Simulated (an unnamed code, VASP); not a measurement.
**Two plane-wave programs on SnSeS**

The input POSCAR:

```
SnSeS
1.0
    3.6726056542      0.0000000000      0.0000000000
   -1.8363028271      3.1805697946      0.0000000000
    0.0000000000      0.0000000000     30.3293154784
Sn S Se
1 1 1
Direct
    0.3333333333      0.6666666667      0.2984291851
    0.6666666667      0.3333333333      0.3503638057
    0.6666666667      0.3333333333      0.2414348161
```

Contents of INCAR.step1:

```
SYSTEM = SnSeS
PREC     = Accurate       ! precision mode
ENCUT    = 400            ! plane-wave cutoff, eV
EDIFF    = 1E-5           ! SCF threshold, eV
ISMEAR   = 0              ! smearing method
SIGMA    = 0.01           ! smearing width, eV
LREAL    = .FALSE.        ! projectors in reciprocal space
LASPH    = .TRUE.         ! aspherical terms in the spheres
NELM     = 120            ! most SCF steps
ALGO     = Normal         ! electronic algorithm
ISIF     = 2              ! what is computed and relaxed
LWAVE    = .TRUE.         ! write WAVECAR
LCHARG   = .FALSE.        ! write CHGCAR
LDIPOL   = .TRUE.       
IDIPOL   = 3            
DIPOL    = 0.5 0.5 0.297
NBANDS   = 20             ! bands
GGA      = PE             ! functional
GGA_COMPAT= .FALSE.      
NELMDL   = -8
```

Contents of INCAR.step2:

```
SYSTEM = SnSeS
PREC     = Accurate       ! precision mode
ENCUT    = 400            ! plane-wave cutoff, eV
EDIFF    = 1E-6           ! SCF threshold, eV
ISMEAR   = 0              ! smearing method
SIGMA    = 0.01           ! smearing width, eV
LREAL    = .FALSE.        ! projectors in reciprocal space
LASPH    = .TRUE.         ! aspherical terms in the spheres
NELM     = 120            ! most SCF steps
ALGO     = Normal         ! electronic algorithm
ISIF     = 2              ! what is computed and relaxed
LWAVE    = .FALSE.        ! write WAVECAR
LCHARG   = .FALSE.        ! write CHGCAR
LDIPOL   = .TRUE.       
IDIPOL   = 3            
DIPOL    = 0.5 0.5 0.297
GGA      = PE             ! functional
LHFCALC  = .TRUE.         ! exact exchange
HFSCREEN = 0.2079         ! screening, 1/A
PRECFOCK = Normal       
NBANDS   = 20             ! bands
ISTART   = 1            
GGA_COMPAT= .FALSE.
```

Contents of KPOINTS:

```
regular mesh
0
G
  6 6 1
  0 0 0
```

Input for the unnamed code:

```yaml
crystal:
  lattice:
    - [3.6726056542, 0.0, 0.0]
    - [-1.8363028271, 3.1805697946, 0.0]
    - [0.0, 0.0, 30.3293154784]
  atoms:
    - { symbol: Sn, position: [0.3333333333, 0.6666666667, 0.2984291851] }
    - { symbol: S, position: [0.6666666667, 0.3333333333, 0.3503638057] }
    - { symbol: Se, position: [0.6666666667, 0.3333333333, 0.2414348161] }
  periodic: [true, true, false]
kpoints:
  mp_grid: { grid: [6, 6, 1] }
  band_path:
    path:
      - [0.0, 0.0, 0.0]
      - [0.5, 0.0, 0.0]
      - [0.3333333333, 0.3333333333, 0.0]
      - [0.0, 0.5, 0.0]
    npoints: 1
hamiltonian:
  xc: hse06
scf:
  occupations: { method: fixed }
  n_extra_bands: 4
output:
  forces: true
  stress: true
  eigenvalues: true
```

Alike in both runs: task single point; functional HSE06; k mesh 6 × 6 × 1; no spin polarisation.

|  | VASP | unnamed code |
| --- | --- | --- |
| version | VASP 6.6.1 | unnamed code |
| potentials or method | VASP PAW PBE potentials, release 64 (Sn_d, S, Se) | plane waves, PAW |
| plane-wave cutoff (eV) | 400 | 420 |
| occupations | gaussian, width 0.01 eV | fixed |
| valence electrons in the cell | 26 | 36 |

```csv
,VASP,unnamed code,unnamed code less VASP
gap on the k mesh at the Fermi level (eV),0.85,0.84,-0.002
rms of the force components (eV/Å),0.107,0.100,-0.0067
```

Atom by atom the forces differ by 0.007 eV/Å (rms over components). VASP's potentials hold 26 valence electrons a cell and the unnamed code's 36, so a difference there can come from the potentials and not from the codes. The unnamed code's warnings: metallic iterate, stress exchange threshold loose, stress scf threshold loose.

Time and hardware:

- unnamed code: 67 s of wall time on 1 NVIDIA H100 GPU, with 2 threads of an AMD EPYC 7R13 (Zen 3).

Each run was timed once on a shared host, so it is rough. A run may also have computed things that aren't shown. The unnamed code was a development build.
